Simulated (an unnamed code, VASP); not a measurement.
# CdSb2O4 in VASP and in the unnamed code

```
CELL_PARAMETERS angstrom
7.17580 0.00000 0.00000
0.00000 10.03920 0.00000
0.00000 0.00000 3.39372
ATOMIC_POSITIONS crystal
Cd 0.50000 0.50000 0.00000
Cd 0.00000 0.00000 0.00000
Sb 0.11372 0.70585 0.50000
Sb 0.88628 0.29415 0.50000
Sb 0.61372 0.79415 0.50000
Sb 0.38628 0.20585 0.50000
O 0.69645 0.68992 0.00000
O 0.30355 0.31008 0.00000
O 0.60071 0.36060 0.50000
O 0.39929 0.63940 0.50000
O 0.19645 0.81008 0.00000
O 0.80355 0.18992 0.00000
O 0.89929 0.86060 0.50000
O 0.10071 0.13940 0.50000
```

Alike in both runs: functional PBE; k mesh 4 × 4 × 8; no spin polarisation.

The unnamed code relaxed the structure, and its values are those at the end. VASP's run is a single point on that final structure, the one shown.

```csv
,VASP,unnamed code
version,VASP 6.6.1,unnamed code
potentials or method,"VASP PAW PBE potentials, release 64 (Cd, Sb, O)","scalar-relativistic, plane waves, PAW"
plane-wave cutoff (eV),520,420
occupations,"gaussian, width 0.01 eV",fixed
valence electrons in the cell,92,148
```

The unnamed code gave:

* gap on the k mesh at the Fermi level (eV): 2.33
* least direct gap on the mesh (eV): 2.51
* pressure (GPa): 0.0
* rms of the force components (eV/Å): 0.000

Task: Which values does VASP return?

Result: gap on the k mesh at the Fermi level (eV): 2.27; least direct gap on the mesh (eV): 2.45; pressure (GPa): 0.0; rms of the force components (eV/Å): 0.033.

VASP's potentials hold 92 valence electrons a cell and the unnamed code's 148, so a difference there can come from the potentials and not from the codes.

Spin-orbit coupling is off throughout.

Cost of the runs:

- unnamed code: 143 s of wall time on 3 threads of an Intel Xeon 6975P-C (Granite Rapids), started by `dft run input.yaml --threads 3 --pin off --max-ram 7680MiB --backend cpu --events-out ev --progress --plain --runs-dir out`.

Each time is that of a single run on a host shared with other jobs, which can slow it. The unnamed code's time covers its whole relaxation, of 9 steps. The unnamed code was a development build.
